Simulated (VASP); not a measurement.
# Tl (Im-3m) in VASP: notebook, part 2 of 2

VASP 6.6.1.

## 4. Single point, r2SCAN (27.69 Å³/atom)

This run uses another cell than the first one, of 27.69 Å³/atom.

File POSCAR:

```
Tl
1.0
   -1.9058531986      1.9058531986      1.9058531986
    1.9058531986     -1.9058531986      1.9058531986
    1.9058531986      1.9058531986     -1.9058531986
Tl
1
Direct
    0.0000000000      0.0000000000      0.0000000000
```

File INCAR.step1:

```
SYSTEM = Tl
ALGO = Normal ; EDIFF = 1E-4
ENCUT = 520 ; GGA = PE
ISMEAR = -1 ; LASPH = .TRUE.
LCHARG = .FALSE. ; LREAL = .FALSE.
LWAVE = .TRUE. ; NBANDS = 12
NELM = 80 ; PREC = Accurate
SIGMA = 0.1
```

File INCAR.step2:

```
SYSTEM = Tl
ALGO = Normal ; EDIFF = 1E-6
ENCUT = 520 ; ISIF = 2
ISMEAR = -1 ; ISTART = 1
LASPH = .TRUE. ; LCHARG = .FALSE.
LMIXTAU = .TRUE. ; LREAL = .FALSE.
LWAVE = .FALSE. ; METAGGA = R2SCAN
NBANDS = 12 ; NELM = 80
PREC = Accurate ; SIGMA = 0.1
```

File KPOINTS:

```
k-points
0
G
  13 13 13
  0 0 0
```

Potentials or basis: VASP PAW PBE potentials, release 64 (Tl_d).

On the command line:

```bash
$ cat potpaw_PBE.64/Tl_d/POTCAR > POTCAR
$ cp INCAR.step1 INCAR
$ mpirun -np 1 vasp_std > vasp.out
$ cp INCAR.step2 INCAR
$ mpirun -np 1 vasp_std > vasp.out
```

OUTCAR:

```text
SYSTEM = Tl
   EDIFF = 1E-6
   ENCUT = 520
   ISIF = 2
   ISMEAR = -1
   ISTART = 1
   LASPH = .TRUE.
   LREAL = .FALSE.
   METAGGA = R2SCAN
   NELM = 80
   PREC = Accurate

 ion  position               nearest neighbor table
   1  0.000  0.000  0.000-

  LATTYP: Found a body centered cubic cell.
 ALAT       =     3.8117063972

  Lattice vectors:

 A1 = (  -1.9058531986,   1.9058531986,   1.9058531986)
 A2 = (   1.9058531986,  -1.9058531986,   1.9058531986)
 A3 = (   1.9058531986,   1.9058531986,  -1.9058531986)

Analysis of symmetry for initial positions (statically):
=====================================================================
 Subroutine PRICEL returns:
 Original cell was already a primitive cell.

 Routine SETGRP: Setting up the symmetry group for a
 body centered cubic supercell.

 Subroutine GETGRP returns: Found 48 space group operations
 (whereof 48 operations were pure point group operations)
 out of a pool of 48 trial point group operations.

The static configuration has the point symmetry O_h .

Analysis of symmetry for dynamics (positions and initial velocities):
=====================================================================
 Subroutine PRICEL returns:
 Original cell was already a primitive cell.

 Routine SETGRP: Setting up the symmetry group for a
 body centered cubic supercell.

 Subroutine GETGRP returns: Found 48 space group operations
 (whereof 48 operations were pure point group operations)
 out of a pool of 48 trial point group operations.

The dynamic configuration has the point symmetry O_h .

 Subroutine INISYM returns: Found 48 space group operations
 (whereof 48 operations are pure point group operations),
 and found     1 'primitive' translations

----------------------------------------------------------------------------------------

                                     Primitive cell

  volume of cell :      27.6903

  direct lattice vectors                    reciprocal lattice vectors
    -1.905853199  1.905853199  1.905853199     0.000000000  0.262349692  0.262349692
     1.905853199 -1.905853199  1.905853199     0.262349692  0.000000000  0.262349692
     1.905853199  1.905853199 -1.905853199     0.262349692  0.262349692  0.000000000

  length of vectors
     3.301034572  3.301034572  3.301034572     0.371018493  0.371018493  0.371018493

  position of ions in fractional coordinates (direct lattice)
     0.000000000  0.000000000  0.000000000

  ion indices of the primitive-cell ions
   primitive index   ion index
                 1           1

----------------------------------------------------------------------------------------

 KPOINTS: k-points

Automatic generation of k-mesh.
 Grid dimensions read from file:
 generate k-points for:   13   13   13

 Generating k-lattice:

  Cartesian coordinates                     Fractional coordinates (reciprocal lattice)
     0.000000000  0.020180746  0.020180746     0.076923077  0.000000000  0.000000000
     0.020180746  0.000000000  0.020180746     0.000000000  0.076923077  0.000000000
     0.020180746  0.020180746  0.000000000     0.000000000  0.000000000  0.076923077

  Length of vectors
     0.028539884  0.028539884  0.028539884

  Shift w.r.t. Gamma in fractional coordinates (k-lattice)
     0.000000000  0.000000000  0.000000000

 Subroutine IBZKPT returns following result:
 ===========================================

 Found     84 irreducible k-points:

 Following reciprocal coordinates:
            Coordinates               Weight
  0.000000  0.000000  0.000000      1.000000
  0.076923  0.000000  0.000000     12.000000
  0.153846  0.000000  0.000000     12.000000
  0.230769  0.000000  0.000000     12.000000
  0.307692  0.000000  0.000000     12.000000
  0.384615  0.000000  0.000000     12.000000
[... 16 lines left out ...]
  0.153846  0.076923  0.076923     24.000000
  0.230769  0.076923  0.076923     24.000000
 [... further k-points ...]
   k-points           NKPTS =     84   k-points in BZ     NKDIM =     84   number of bands    NBANDS=     12
   number of dos      NEDOS =    301   number of ions     NIONS =      1
   total plane-waves  NPLWV =  21952
   dimension x,y,z NGX =    28 NGY =   28 NGZ =   28
   dimension x,y,z NGXF=    56 NGYF=   56 NGZF=   56
   ions per type =               1
   NGX,Y,Z   is equivalent  to a cutoff of  14.10, 14.10, 14.10 a.u.
   NGXF,Y,Z  is equivalent  to a cutoff of  28.20, 28.20, 28.20 a.u.
 SYSTEM =  Tl
   PREC   = accura    normal or accurate (medium, high low for compatibility)
   ISTART =      1    job   : 0-new  1-cont  2-samecut
   ICHARG =      0    charge: 1-file 2-atom 10-const
   ISPIN  =      1    spin polarized calculation?
   LNONCOLLINEAR =      F non collinear calculations
   LSORBIT =      F    spin-orbit coupling
   LASPH  =      T    aspherical Exc in radial PAW
   ENCUT  =  520.0 eV  38.22 Ry    6.18 a.u.   6.14  6.14  6.14*2*pi/ulx,y,z
   NELM   =     80;   NELMIN=  2; NELMDL=  0     # of ELM steps
   EDIFF  = 0.1E-05   stopping-criterion for ELM
   LREAL  =      F    real-space projection
   EDIFFG = 0.1E-04   stopping-criterion for IOM
   NSW    =      0    number of steps for IOM
   IBRION =     -1    ionic relax: 0-MD 1-quasi-New 2-CG
   NFREE  =      0    steps in history (QN), initial steepest desc. (CG)
   ISIF   =      2    stress and relaxation
   ISYM   =      2    0-nonsym 1-usesym 2-fastsym
   POTIM  = 0.5000    time-step for ionic-motion
   TEBEG  =    0.0;   TEEND  =   0.0 temperature during run
   PSTRESS=    0.0 pullay stress
   NELECT =      13.0000    total number of electrons
   NUPDOWN=      -1.0000    fix difference up-down
   EMIN   =  10.00;   EMAX   =-10.00  energy-range for DOS
   EFERMI =   0.00;   METHOD = LEGACY
   ISMEAR =    -1;   SIGMA  =   0.10  broadening in eV -4-tet -1-fermi 0-gaus
   EFERMI_NEDOS =   21; number of points for ismear=-14 and -15
   IALGO  =     38    algorithm
   IMIX   =      4    mixing-type and parameters
     AMIX     =   0.40;   BMIX     =  1.00
     AMIX_MAG =   1.60;   BMIX_MAG =  1.00
  volume/ion in A,a.u.               =      27.69       186.86
  Fermi-wavevector in a.u.,A,eV,Ry     =   1.272369  2.404429 22.026792  1.618924
  Thomas-Fermi vector in A             =   2.405251
   LORBIT       =      0    0 simple, 1 ext, 2 COOP (PROOUT), +10 PAW based schemes
   METAGGA = R2SCAN    functional components
   LHFCALC =     F    Hartree Fock is set to
   AEXX    =    0.0000 exact exchange contribution
   IVDW    =     0    specifies the selected vdW correction
   LEPSILON=     F    determine dielectric tensor
   LRPA    =     F    only Hartree local field effects (RPA)
 non-spin polarized calculation
  energy-cutoff  :      520.00
  volume of cell :       27.69
 maximum number of plane-waves:       767
 NGX is ok and might be reduce to    28

 number of electron      12.9999998 magnetization

 Free energy of the ion-electron system (eV)
  ---------------------------------------------------
  ext. energy  EPLUGINS =         0.00000000
  ---------------------------------------------------
  free energy    TOTEN  =       -53.15591366 eV

  energy without entropy =      -53.13933535  energy(sigma->0) =      -53.14762451

 E-fermi :   6.8952     XC(G=0): -11.0081

 val. band max:        6.8764716844   @ k =   0.2308   0.2308   0.2308
 cond. band min:       6.9127317593   @ k =  -0.3077   0.4615   0.0769
 fundamental gap:      0.0362600750
 Fermi energy:         6.8952497780

 k-point     1 :       0.0000    0.0000    0.0000
  band No.  band energies     occupation
      1      -5.4154      2.00000
      2      -5.4154      2.00000
      3      -5.4154      2.00000
      4      -4.9308      2.00000
      5      -4.9308      2.00000
      6      -3.7959      2.00000
      7      18.4119      0.00000
      8      18.4119      0.00000
      9      18.4119      0.00000
     10      20.0335      0.00000
     11      20.0335      0.00000
     12      20.0335      0.00000
[... 331 lines left out ...]
 k-point    24 :       0.2308    0.0769    0.0769
  band No.  band energies     occupation
      1      -5.5372      2.00000
      2      -5.4570      2.00000
      3      -4.9892      2.00000
      4      -4.9360      2.00000
      5      -4.9235      2.00000
      6      -1.0873      2.00000
      7       8.7320      0.00000
      8      12.6079      0.00000
      9      13.8068      0.00000
     10      20.5436      0.00000
     11      20.9753      0.00000
     12      22.6506      0.00000

 [... further k-points ...]

------------------------ aborting loop because EDIFF is reached ----------------------------------------

  FORCE on cell =-STRESS in cart. coord.  units (eV):
  Direction    XX          YY          ZZ          XY          YZ          ZX
  --------------------------------------------------------------------------------------
  -------------------------------------------------------------------------------------
  Total        0.5688015      0.5688015      0.5688015      0.0000000      0.0000000      0.0000000
  in kB       32.9111452     32.9111452     32.9111452      0.0000000      0.0000000      0.0000000
  external PRESSURE =      32.9111452 kB  Pullay stress =       0.0000000 kB

 VOLUME and BASIS-vectors are now :
 -----------------------------------------------------------------------------
  energy-cutoff  :      520.00
  volume of cell :       27.69
      direct lattice vectors                 reciprocal lattice vectors
    -1.905853199  1.905853199  1.905853199     0.000000000  0.262349692  0.262349692
     1.905853199 -1.905853199  1.905853199     0.262349692  0.000000000  0.262349692
     1.905853199  1.905853199 -1.905853199     0.262349692  0.262349692  0.000000000

 POSITION                                       TOTAL-FORCE (eV/Angst)
 -----------------------------------------------------------------------------------
      0.00000      0.00000      0.00000         0.000000      0.000000      0.000000
 -----------------------------------------------------------------------------------
    total drift:                               -0.000000     -0.000000     -0.000000

  FREE ENERGIE OF THE ION-ELECTRON SYSTEM (eV)
  ---------------------------------------------------
  free  energy   TOTEN  =       -53.1559136645 eV

  energy  without entropy=      -53.1393353489  energy(sigma->0) =      -53.14762451
```

OUTCAR.step1:

```text
SYSTEM = Tl
   EDIFF = 1E-4
   ENCUT = 520
   GGA = PE
   ISMEAR = -1
   LASPH = .TRUE.
   LREAL = .FALSE.
[... 576 lines left out ...]
 -----------------------------------------------------------------------------------
      0.00000      0.00000      0.00000         0.000000     -0.000000      0.000000
 -----------------------------------------------------------------------------------
    total drift:                               -0.000000     -0.000000     -0.000000

  FREE ENERGIE OF THE ION-ELECTRON SYSTEM (eV)
  ---------------------------------------------------
  free  energy   TOTEN  =        -2.1799306075 eV

  energy  without entropy=       -2.1629997738  energy(sigma->0) =       -2.17146519
```

Run time: 2.9 min. Hardware: 1 thread of Intel Xeon 8259CL, shared host; peak memory 0.18 GiB.

Results:

```yaml
Free_energy: -53.1559 eV
Pressure: 3.3 GPa
Band_gap_on_the_k_mesh: zero (an odd number of electrons rules out a gap without spin polarisation)
```

Caveat: the cell stands under pressure; the PAW data sets were made with another functional, which shifts forces and pressure a little; spin-orbit coupling is left out, which moves the levels of the heavy elements.

## 5. Summary

```csv
cell,k mesh,gap on the mesh (eV),pressure (GPa)
"a = 3.394 Å, angles 109.5°, 1 atom",12 × 12 × 12,none,0.0
"a = 3.252 Å, angles 109.5°, 1 atom",13 × 13 × 13,none,5.7
"a = 3.301 Å, angles 109.5°, 1 atom",13 × 13 × 13,none,3.3
```

Alike in all rows: task single point; level r2SCAN; potentials or basis VASP PAW PBE potentials, release 64 (Tl_d); no spin polarisation; cutoff (eV) 520; smearing fermi-dirac 0.1 eV.

Caveats: the PAW data sets were made with another functional, which shifts forces and pressure a little; spin-orbit coupling is left out, which moves the levels of the heavy elements; the cell stands under pressure (at least some runs).

Absolute energies hang on the potentials; compare differences alone.

The gap in the log of VASP goes by the Fermi energy; the results here count the filled bands.